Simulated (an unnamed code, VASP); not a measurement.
## Na in VASP and in the unnamed code

```
Na
1.0
    -2.13868    2.13868    2.11750
     2.13868   -2.13868    2.11750
     2.13868    2.13868   -2.11750
Na
1
Direct
  0.00000 0.00000 0.00000
```

Change from the starting cell: equal xx and yy strain of +1 %.

Alike in both runs: task single point; functional PBE; k mesh 12 × 12 × 12; occupations fermi-dirac, width 0.05 eV; no spin polarisation.

|  | VASP | unnamed code |
| --- | --- | --- |
| version | VASP 6.6.1 | unnamed code |
| potentials or method | VASP PAW PBE potentials, release 64 (Na_pv), cutoff 520 eV | all-electron LAPW, scalar-relativistic |

```tsv
	VASP	unnamed code	unnamed code less VASP
pressure (GPa)	-0.4	-0.3	+0.03
```

The unnamed code ran all-electron here, and VASP with PAW potentials.

How long it took:

|  | VASP | unnamed code |
| --- | --- | --- |
| wall time | not given | 5.9 s |
| run on | 1 core | 1 thread |
| processor | Intel Xeon Platinum 8488C (Sapphire Rapids) | AMD EPYC 7B13 (Zen 3) |
| launch command | `mpirun -np 1 vasp_std > vasp.out` | `dft run input.yaml --threads 1 --pin off --max-ram 3072MiB --backend cpu --events-out ev --progress --plain --runs-dir out` |

Each time is that of a single run on a shared host, so it is rough. A run may also have computed things that aren't shown. The unnamed code was a development build. These times show the scale of the cost.
